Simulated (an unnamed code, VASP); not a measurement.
## One calculation of WSe2, two programs

POSCAR

```
WSe2
1.0
    3.4990017282      0.1315280504     -0.1582318881
   -1.6355942312      3.0267646281      0.1950754384
   -0.7953061577      0.6730014743     16.9728726256
W Se
1 2
Direct
   -0.0076143232      0.0012906554      0.0009323605
    0.3300574229      0.6612719799      0.0976952680
    0.3442235670      0.6707706981      0.9013723715
```

File INCAR.step1:

```
PREC     = Accurate       # precision mode
ENCUT    = 520            # plane-wave cutoff, eV
ISMEAR   = 0              # smearing method
SIGMA    = 0.05           # smearing width, eV
LREAL    = False          # projectors in reciprocal space
LASPH    = True           # aspherical terms in the spheres
NELM     = 60             # most SCF steps
NBANDS   = 20             # bands
GGA      = PE             # functional
ALGO     = Normal         # electronic algorithm
EDIFF    = 1E-4           # SCF threshold, eV
LWAVE    = True           # write WAVECAR
LCHARG   = False          # write CHGCAR
```

Contents of INCAR.step2:

```
PREC     = Accurate       # precision mode
ENCUT    = 520            # plane-wave cutoff, eV
EDIFF    = 1E-7           # SCF threshold, eV
ISMEAR   = 0              # smearing method
SIGMA    = 0.05           # smearing width, eV
LREAL    = False          # projectors in reciprocal space
LASPH    = True           # aspherical terms in the spheres
NELM     = 60             # most SCF steps
ALGO     = Normal         # electronic algorithm
ISIF     = 2              # what is computed and relaxed
LWAVE    = False          # write WAVECAR
LCHARG   = False          # write CHGCAR
METAGGA  = R2SCAN         # meta-GGA
LMIXTAU  = True         
NBANDS   = 20             # bands
ISTART   = 1
```

Contents of KPOINTS:

```
regular mesh
0
Gamma
  12 12 2
```

Input for the unnamed code:

```yaml
crystal:
  lattice:
    - [3.4990017282, 0.1315280504, -0.1582318881]
    - [-1.6355942312, 3.0267646281, 0.1950754384]
    - [-0.7953061577, 0.6730014743, 16.9728726256]
  atoms:
    - { symbol: W, position: [-0.0076143232, 0.0012906554, 0.0009323605] }
    - { symbol: Se, position: [0.3300574229, 0.6612719799, 0.097695268] }
    - { symbol: Se, position: [0.344223567, 0.6707706981, 0.9013723715] }
basis:
  ecutwfc: 500
kpoints:
  mp_grid: { grid: [12, 12, 2] }
hamiltonian:
  xc: r2scan
scf:
  occupations: { method: gaussian, width: 0.05 }
output:
  forces: true
  stress: true
  eigenvalues: true
```

Change from the starting cell: all atoms moved at random (sigma 0.03 Å a component), cell strained at random (sigma 0.05).

Alike in both runs: task single point; functional r2SCAN; k mesh 12 × 12 × 2; occupations gaussian, width 0.05 eV; no spin polarisation.

|  | VASP | unnamed code |
| --- | --- | --- |
| version | VASP 6.6.1 | unnamed code |
| potentials or method | VASP PAW PBE potentials, release 64 (W_sv, Se) | scalar-relativistic, plane waves, PAW |
| plane-wave cutoff (eV) | 520 | 500 |
| valence electrons in the cell | 26 | 46 |

The unnamed code gave:

```
gap on the k mesh at the Fermi level (eV) : 0.86
least direct gap on the mesh (eV)         : 0.99
rms of the force components (eV/Å)        : 0.831
```

Question: Which values does VASP return?

Answer: gap on the k mesh at the Fermi level (eV): 0.86; least direct gap on the mesh (eV): 1.00; rms of the force components (eV/Å): 0.827.

VASP's potentials were made for PBE, not for r2SCAN. Atom by atom the forces differ by 0.012 eV/Å (rms over components). The functional is the same, so the differences come from potentials, cutoffs and numerics. VASP's potentials hold 26 valence electrons a cell and the unnamed code's 46, so a difference there can come from the potentials and not from the codes.

Spin-orbit coupling is off throughout.

Cost of the runs:

|  | unnamed code | VASP |
| --- | --- | --- |
| wall time | 60 s | not given |
| run on | 2 threads | 1 core |
| processor | Arm Neoverse V2 | Intel Xeon 8259CL |
| launch command | `dft run input.yaml --threads 2 --pin off --max-ram 5120MiB --backend cpu --events-out ev --progress --plain --runs-dir out` | `mpirun -np 1 vasp_std > vasp.out` |

Each run was timed once on a host shared with other jobs, which can slow it. A run may also have computed things that aren't shown. The unnamed code was a development build. These times show the scale of the cost.
